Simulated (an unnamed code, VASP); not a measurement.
**One calculation of Ba7O, two programs**

Contents of INCAR:

```
PREC     = Accurate       # precision mode
ENCUT    = 600            # plane-wave cutoff, eV
EDIFF    = 1E-6           # SCF threshold, eV
ISMEAR   = 0              # smearing method
SIGMA    = 0.1            # smearing width, eV
LREAL    = False          # projectors in reciprocal space
LASPH    = True           # aspherical terms in the spheres
NELM     = 100            # most SCF steps
ALGO     = Normal         # electronic algorithm
ISIF     = 3              # what is computed and relaxed
LWAVE    = False          # write WAVECAR
LCHARG   = False          # write CHGCAR
GGA      = PE             # functional
IBRION   = 2              # ionic algorithm
NSW      = 90             # ionic steps
EDIFFG   = -0.04          # ionic threshold
```

File KPOINTS:

```
Automatic mesh
0
Gamma
  3 3 3
```

Contents of POSCAR:

```
Ba7O
1.0
    3.4855716900      2.0123957500      6.3476164400
   -3.4855716900      2.0123957500      6.3476164400
    0.0000000000     -4.0247915000      6.3476164400
Ba O
7 1
Direct
    0.5000000000      0.5000000000      0.0000000000
    0.0000000000      0.5000000000      0.5000000000
    0.5000000000      0.0000000000      0.5000000000
    0.5000000000      0.5000000000      0.5000000000
    0.0000000000      0.0000000000      0.5000000000
    0.5000000000      0.0000000000      0.0000000000
    0.0000000000      0.5000000000      0.0000000000
    0.0000000000      0.0000000000      0.0000000000
```

Input for the unnamed code:

```yaml
crystal:
  lattice:
    - [3.48557169, 2.01239575, 6.34761644]
    - [-3.48557169, 2.01239575, 6.34761644]
    - [0.0, -4.0247915, 6.34761644]
  atoms:
    - { symbol: Ba, position: [0.5, 0.5, 0.0] }
    - { symbol: Ba, position: [0.0, 0.5, 0.5] }
    - { symbol: Ba, position: [0.5, 0.0, 0.5] }
    - { symbol: Ba, position: [0.5, 0.5, 0.5] }
    - { symbol: Ba, position: [0.0, 0.0, 0.5] }
    - { symbol: Ba, position: [0.5, 0.0, 0.0] }
    - { symbol: Ba, position: [0.0, 0.5, 0.0] }
    - { symbol: O, position: [0.0, 0.0, 0.0] }
basis:
  ecutwfc: 420
kpoints:
  mp_grid: { grid: [3, 3, 3] }
hamiltonian:
  xc: pbe
scf:
  occupations: { method: gaussian, width: 0.1 }
  lower_state_search: "off"
output:
  forces: true
  stress: true
  eigenvalues: true
relax:
  adjacent_minimum: "off"
  f_tol: 0.04
  max_steps: 70
  cell: { stress_tol: 0.4 }
```

Alike in both runs: task relaxation of cell and atoms; functional PBE; k mesh 3 × 3 × 3; occupations gaussian, width 0.1 eV; no spin polarisation.

|  | VASP | unnamed code |
| --- | --- | --- |
| version | VASP 6.6.1 | unnamed code |
| potentials or method | VASP PAW PBE potentials, release 64 (Ba_sv, O), cutoff 600 eV | scalar-relativistic, plane waves, PAW |
| valence electrons in the cell | 76 | 76 |

The unnamed code gave:

* gap on the k mesh at the Fermi level, each at its own relaxed structure (eV): none
* relaxed volume (Å³/atom): 52.36
* relaxed length of the cell vector where the two differ most in proportion (Å): 8.409

Which values does VASP return?

gap on the k mesh at the Fermi level, each at its own relaxed structure (eV): none; relaxed volume (Å³/atom): 52.54; relaxed length of the cell vector where the two differ most in proportion (Å): 8.434.

A gap of «none» marks a metal or a gap that the smearing closes.

The k mesh is coarse, so the values compare programs but aren't converged. Neither program's run includes spin-orbit coupling. Noted on VASP's run: the volume moved by over 15 %.

Cost of the runs:

|  | unnamed code | VASP |
| --- | --- | --- |
| wall time | 55 s | not given |
| run on | 1 thread | 1 core |
| processor | Intel Xeon 6975P-C (Granite Rapids) | Intel Xeon 6975P-C (Granite Rapids) |
| launch command | `dft run input.yaml --threads 1 --pin off --max-ram 2560MiB --backend cpu --events-out ev --progress --plain --runs-dir out` | `mpirun -np 1 vasp_std > vasp.out` |

Each time is that of a single run on a shared host, so it is rough. The unnamed code's time covers its whole relaxation, of 9 steps. The unnamed code was a development build.
